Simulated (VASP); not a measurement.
# Tl5Ga (P6/mmm) in VASP: a series of runs, part 2 of 2

VASP 6.6.1. The steps go on from the part before.

## (5) Single point, PBE

This run uses another cell than the first one, of 52.42 Å³/atom.

Contents of INCAR:

```
SYSTEM = Tl5Ga
  PREC = Accurate
  ENCUT = 520
  EDIFF = 1E-6
  ISMEAR = 0
  SIGMA = 0.1
  LREAL = .False.
  LASPH = .True.
  NELM = 100
  ALGO = Fast
  ISIF = 2
  LWAVE = .False.
  LCHARG = .False.
  GGA = PE
  NBANDS = 48
```

Contents of KPOINTS:

```
Automatic mesh
0
Gamma
  6 6 6
  0 0 0
```

Contents of POSCAR:

```
Tl5Ga
1.0
    6.4101073805      0.0000000000      0.0000000000
   -3.2050536902      5.5513158325      0.0000000000
    0.0000000000      0.0000000000      8.8380938584
Tl Ga
5 1
Direct
    0.0000000000      0.0000000000      0.3161232068
    0.0000000000      0.0000000000      0.6838767932
    0.5000000000      0.0000000000      0.0000000000
    0.0000000000      0.5000000000      0.0000000000
    0.5000000000      0.5000000000      0.0000000000
    0.0000000000      0.0000000000      0.0000000000
```

Potentials or basis: VASP PAW PBE potentials, release 64 (Tl_d, Ga_d).

Started as:

```sh
$ cat potpaw_PBE.64/Tl_d/POTCAR potpaw_PBE.64/Ga_d/POTCAR > POTCAR
$ mpirun -np 1 vasp_std > vasp.out
```

OUTCAR:

```text
SYSTEM = Tl5Ga
   PREC = Accurate
   ENCUT = 520
   EDIFF = 1E-6
   ISMEAR = 0
   LREAL = .False.
   LASPH = .True.
   NELM = 100
   ISIF = 2
   GGA = PE

 ion  position               nearest neighbor table
   1  0.000  0.000  0.316-   6 2.79   2 3.25
   2  0.000  0.000  0.684-   6 2.79   1 3.25
   3  0.500  0.000  0.000-   5 3.21   5 3.21   6 3.21   6 3.21   4 3.21   4 3.21
   4  0.000  0.500  0.000-   6 3.21   6 3.21   5 3.21   5 3.21   3 3.21   3 3.21
   5  0.500  0.500  0.000-   3 3.21   3 3.21   4 3.21   4 3.21   6 3.21   6 3.21
   6  0.000  0.000  0.000-   1 2.79   2 2.79   4 3.21   4 3.21   3 3.21   3 3.21   5 3.21   5 3.21

  LATTYP: Found a hexagonal cell.
 ALAT       =     6.4101073805
 C/A-ratio  =     1.3787746965

  Lattice vectors:

 A1 = (   6.4101073805,   0.0000000000,   0.0000000000)
 A2 = (  -3.2050536902,   5.5513158325,   0.0000000000)
 A3 = (   0.0000000000,   0.0000000000,   8.8380938584)

Analysis of symmetry for initial positions (statically):
=====================================================================
 Subroutine PRICEL returns:
 Original cell was already a primitive cell.

 Routine SETGRP: Setting up the symmetry group for a
[... 175 lines left out ...]

  energy without entropy =      -11.94468401  energy(sigma->0) =      -11.95207250

 E-fermi :   1.7769     XC(G=0):  -6.7735

 val. band max:        1.7202653692   @ k =   0.1667  -0.0000   0.5000
 cond. band min:       1.8018275088   @ k =   0.1667   0.1667   0.1667
 fundamental gap:      0.0815621396
 Fermi energy:         1.7769409994

 k-point     1 :       0.0000    0.0000    0.0000
  band No.  band energies     occupation
      1     -13.1776      2.00000
      2     -13.1051      2.00000
      3     -13.1051      2.00000
      4     -13.1043      2.00000
      5     -13.1043      2.00000
      6     -10.3759      2.00000
[... 1213 lines left out ...]
     47       5.2430      0.00000
     48       5.5247      0.00000

 [... further k-points ...]
[... 5 lines left out ...]
  --------------------------------------------------------------------------------------
  -------------------------------------------------------------------------------------
  Total       -0.0645714     -0.0645714     -0.0641786     -0.0000000      0.0000000      0.0000000
  in kB       -0.3289506     -0.3289506     -0.3269496     -0.0000000      0.0000000      0.0000000
  external PRESSURE =      -0.3282836 kB  Pullay stress =       0.0000000 kB

 VOLUME and BASIS-vectors are now :
 -----------------------------------------------------------------------------
  energy-cutoff  :      520.00
  volume of cell :      314.50
      direct lattice vectors                 reciprocal lattice vectors
     6.410107381  0.000000000  0.000000000     0.156003627  0.090068736  0.000000000
    -3.205053690  5.551315833  0.000000000     0.000000000  0.180137472  0.000000000
     0.000000000  0.000000000  8.838093858     0.000000000  0.000000000  0.113146569

 POSITION                                       TOTAL-FORCE (eV/Angst)
 -----------------------------------------------------------------------------------
      0.00000      0.00000      2.79393         0.000000     -0.000000      0.001826
      0.00000      0.00000      6.04417        -0.000000      0.000000     -0.001826
      3.20505      0.00000      0.00000         0.000000      0.000000      0.000000
     -1.60253      2.77566      0.00000         0.000000      0.000000      0.000000
      1.60253      2.77566      0.00000         0.000000      0.000000      0.000000
      0.00000      0.00000      0.00000         0.000000      0.000000      0.000000
 -----------------------------------------------------------------------------------
    total drift:                               -0.000000      0.000000      0.000000

  FREE ENERGIE OF THE ION-ELECTRON SYSTEM (eV)
  ---------------------------------------------------
  free  energy   TOTEN  =       -11.9594609924 eV

  energy  without entropy=      -11.9446840058  energy(sigma->0) =      -11.95207250
```

OSZICAR:

```text
N       E                     dE             d eps       ncg     rms          rms(c)
DAV:   1     0.526107144342E+03    0.52611E+03   -0.37320E+04  2960   0.156E+03
DAV:   2     0.310610776461E+02   -0.49505E+03   -0.47659E+03  2848   0.403E+02
DAV:   3    -0.111432854372E+02   -0.42204E+02   -0.41125E+02  3096   0.977E+01
DAV:   4    -0.125805079155E+02   -0.14372E+01   -0.14325E+01  2904   0.188E+01
DAV:   5    -0.126251684045E+02   -0.44660E-01   -0.44657E-01  3576   0.299E+00    0.465E+00
RMM:   6    -0.120871534585E+02    0.53801E+00   -0.55001E-01  2983   0.235E+00    0.277E+00
RMM:   7    -0.119586947431E+02    0.12846E+00   -0.44471E-01  3485   0.251E+00    0.911E-01
RMM:   8    -0.119546032130E+02    0.40915E-02   -0.45026E-02  3355   0.979E-01    0.199E-01
RMM:   9    -0.119555829891E+02   -0.97978E-03   -0.93443E-03  3649   0.445E-01    0.143E-01
RMM:  10    -0.119583064442E+02   -0.27235E-02   -0.34259E-03  3234   0.244E-01    0.597E-02
RMM:  11    -0.119588678818E+02   -0.56144E-03   -0.92653E-04  3544   0.124E-01    0.374E-02
RMM:  12    -0.119593984927E+02   -0.53061E-03   -0.98629E-04  3546   0.875E-02    0.162E-02
RMM:  13    -0.119594307593E+02   -0.32267E-04   -0.98676E-05  3415   0.367E-02    0.644E-03
RMM:  14    -0.119594596990E+02   -0.28940E-04   -0.61752E-05  2874   0.232E-02    0.230E-03
RMM:  15    -0.119594607343E+02   -0.10353E-05   -0.76319E-06  2456   0.121E-02    0.119E-03
RMM:  16    -0.119594609924E+02   -0.25810E-06   -0.15061E-06  2039   0.688E-03
   1 F= -.11959461E+02 E0= -.11952072E+02  d E =-.147770E-01
```

stdout:

```text
POSCAR found type information on POSCAR TlGa
 POSCAR found :  2 types and       6 ions
 scaLAPACK will be used
 LDA part: xc-table for (Slater+PW92), standard interpolation
 POSCAR, INCAR and KPOINTS ok, starting setup
 FFT: planning ... GRIDC
 FFT: planning ... GRID_SOFT
 FFT: planning ... GRID
 WAVECAR not read
 entering main loop
```

Wall time 7.2 min (1 thread of Intel Xeon Platinum 8488C (Sapphire Rapids), shared host); peak memory 0.61 GiB.

Results:

```yaml
Free_energy: -11.9595 eV
Pressure: 0.0 GPa
Band_gap_on_the_k_mesh: zero (bands 39 and 40 overlap by 2.10 eV)
```

Caveat: spin-orbit coupling is left out, which moves the levels of the heavy elements.

## (6) The runs side by side

| task | cell | k mesh | cutoff (eV) | gap on the mesh (eV) | pressure (GPa) | largest force (eV/Å) |
| --- | --- | --- | --- | --- | --- | --- |
| single point | a = 5.640, b = 5.640, c = 7.692 Å, angles 90.0, 90.0, 120.0°, 6 atoms, atomic positions A | 6 × 6 × 2 | 520 | none | 14.5 | 3.73 |
| single point | a = 6.402, b = 6.402, c = 8.674 Å, angles 90.0, 90.0, 120.0°, 6 atoms, atomic positions B | 6 × 6 × 2 | 520 | none | 0.1 | - |
| relaxation of cell and atoms | relaxed from a = 5.640, b = 5.640, c = 7.692 Å, angles 90.0, 90.0, 120.0°, 6 atoms, atomic positions A | 6 × 6 × 2 | 600 | none | 0.0 | 0.01 |
| single point | a = 6.410, b = 6.410, c = 8.838 Å, angles 90.0, 90.0, 120.0°, 6 atoms, atomic positions C | 6 × 6 × 6 | 520 | none | 0.0 | - |

Alike in all rows: level PBE; potentials or basis VASP PAW PBE potentials, release 64 (Tl_d, Ga_d); no spin polarisation; smearing gaussian 0.1 eV.

Caveats: some runs use coarse meshes; spin-orbit coupling is left out, which moves the levels of the heavy elements; forces of over 1 eV/Å act on the atoms, so gaps and moduli don't describe the material at rest (at least some runs); the volume moved by over 15 % at a fixed basis, so the end points are rough (at least some runs).

Absolute energies hang on the potentials; compare differences alone.

The gap in the log of VASP goes by the Fermi energy; the results here count the filled bands.